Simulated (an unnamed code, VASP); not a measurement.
Two plane-wave programs on SnSe

```xyz
4
Lattice="4.0326 0.0000 0.0000 0.0000 4.0326 0.0000 0.0000 0.0000 12.4112" Properties=species:S:1:pos:R:3 pbc="T T T"
Sn    2.0163    0.0000    4.6198
Sn    0.0000    2.0163    7.7914
Se    2.0163    0.0000    7.6458
Se    0.0000    2.0163    4.7654
```

Alike in both runs: task single point; functional r2SCAN; k mesh 8 × 8 × 4; occupations gaussian, width 0.05 eV; no spin polarisation.

```csv
,VASP,unnamed code
version,VASP 6.6.1,unnamed code
potentials or method,"VASP PAW PBE potentials, release 64 (Sn_d, Se)","scalar-relativistic, plane waves, PAW"
plane-wave cutoff (eV),520,500
valence electrons in the cell,40,60
```

VASP gave:

| Property | Result |
| --- | --- |
| gap on the k mesh at the Fermi level (eV) | 0.63 |
| least direct gap on the mesh (eV) | 1.01 |
| rms of the force components (eV/Å) | 0.315 |

**Question.** Which values does the unnamed code return?

**Answer.** gap on the k mesh at the Fermi level (eV): 0.64; least direct gap on the mesh (eV): 1.02; rms of the force components (eV/Å): 0.320.

VASP's potentials were made for PBE, not for r2SCAN. Atom by atom the forces differ by 0.005 eV/Å (rms over components). The functional is the same, so the differences come from potentials, cutoffs and numerics. VASP's potentials hold 40 valence electrons a cell and the unnamed code's 60, so a difference there can come from the potentials and not from the codes.

Run times:

|  | VASP | unnamed code |
| --- | --- | --- |
| wall time | not given | 20 s |
| run on | 1 core | 1 thread |
| processor | Intel Xeon 6975P-C (Granite Rapids) | Intel Xeon 6975P-C (Granite Rapids) |
| launch command | `mpirun -np 1 vasp_std > vasp.out` | `dft run input.yaml --threads 1 --pin off --max-ram 2560MiB --backend cpu --events-out ev --progress --plain --runs-dir out` |

Each time is that of a single run on a shared host, so it is rough. A run may also have computed things that aren't shown. The unnamed code was a development build. These times show the scale of the cost.
